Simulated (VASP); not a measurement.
# Ti12H (a cell with a defect): single point with PBE+D3(BJ)

System: Ti12H (a cell with a defect).

```
CELL_PARAMETERS angstrom
5.90000 0.00000 0.00000
-4.42500 7.66432 0.00000
0.00000 0.00000 4.68460
ATOMIC_POSITIONS crystal
Ti 0.06253 0.02516 0.02344
Ti 0.12290 0.21530 0.48205
Ti 0.00462 0.32153 0.00162
Ti 0.16687 0.57402 0.48576
Ti 0.99091 0.68153 0.01588
Ti 0.12495 0.86809 0.52863
Ti 0.51626 0.99533 0.96482
Ti 0.64032 0.21292 0.48122
Ti 0.51920 0.35520 0.03151
Ti 0.67065 0.55992 0.47912
Ti 0.49787 0.63580 0.94725
Ti 0.67261 0.88290 0.53751
H 0.66949 0.22890 0.90441
```

```yaml
Program: VASP 6.6.1
Task: single point
Functional: PBE
Dispersion: D3(BJ)
Potentials_or_basis: VASP PAW PBE potentials, release 64 (Ti_sv, H)
Cutoff: 520 eV
k_mesh: 2 × 2 × 2
Occupations: fermi-dirac, width 0.1 eV
Spin: no spin polarisation
```

```
Pressure                   : -3.3 GPa
Largest force              : 1.901 eV/Å
Band gap on the k mesh     : zero (an odd number of electrons rules out a gap without spin polarisation)
Dispersion energy per atom : -0.561 eV
```

Forces in eV/Å, atoms in the order of the input:
```
Ti  -0.254 -0.715 -0.284
Ti   0.550  0.659  1.020
Ti   0.171  0.902 -0.384
Ti  -0.096 -0.935 -0.120
Ti   0.884 -0.143 -0.398
Ti   0.701  1.058 -0.332
Ti  -0.252 -0.438  1.033
Ti  -0.243 -0.073  0.350
Ti  -0.001 -0.956 -0.708
Ti  -0.383 -0.517  0.394
Ti  -0.834  1.390  0.993
Ti   0.015 -0.015 -1.089
H   -0.261 -0.217 -0.477
```

Stress tensor (GPa, compression positive):
```
-4.47 -2.07 -0.08
-2.07 -2.88  0.32
-0.08  0.32 -2.60
```

Levels at points of the mesh, in eV from the Fermi level:
| k point | band 70 | band 71 | band 72 | band 73 | band 74 | band 75 |
| --- | --- | --- | --- | --- | --- | --- |
| (0.00, 0.00, 0.00) | -0.38 | -0.07 | 0.05 | 0.26 | 0.31 | 0.44 |
| (0.50, 0.00, 0.00) | -0.60 | -0.26 | -0.18 | -0.03 | 0.06 | 0.23 |
| (0.00, 0.50, 0.00) | -0.14 | -0.09 | -0.09 | 0.07 | 0.19 | 0.31 |
| (0.50, 0.50, 0.00) | -0.43 | -0.39 | -0.04 | 0.01 | 0.05 | 0.15 |
| (0.00, 0.00, 0.50) | -0.20 | -0.08 | 0.00 | 0.16 | 0.17 | 0.26 |
| (0.50, 0.00, 0.50) | -0.40 | -0.32 | -0.28 | -0.14 | -0.08 | -0.04 |
| (0.00, 0.50, 0.50) | -0.29 | -0.11 | -0.10 | 0.10 | 0.15 | 0.25 |
| (0.50, 0.50, 0.50) | -0.43 | -0.26 | -0.23 | -0.06 | -0.04 | -0.02 |

Run time: 3.3 min on 1 thread of AMD EPYC 9R45 96-Core Processor (Zen 5), on a shared host, peak memory 0.36 GiB.

Caveat: the k points lie up to 0.67 Å⁻¹ apart, too coarse for converged energies and pressures of a metal.
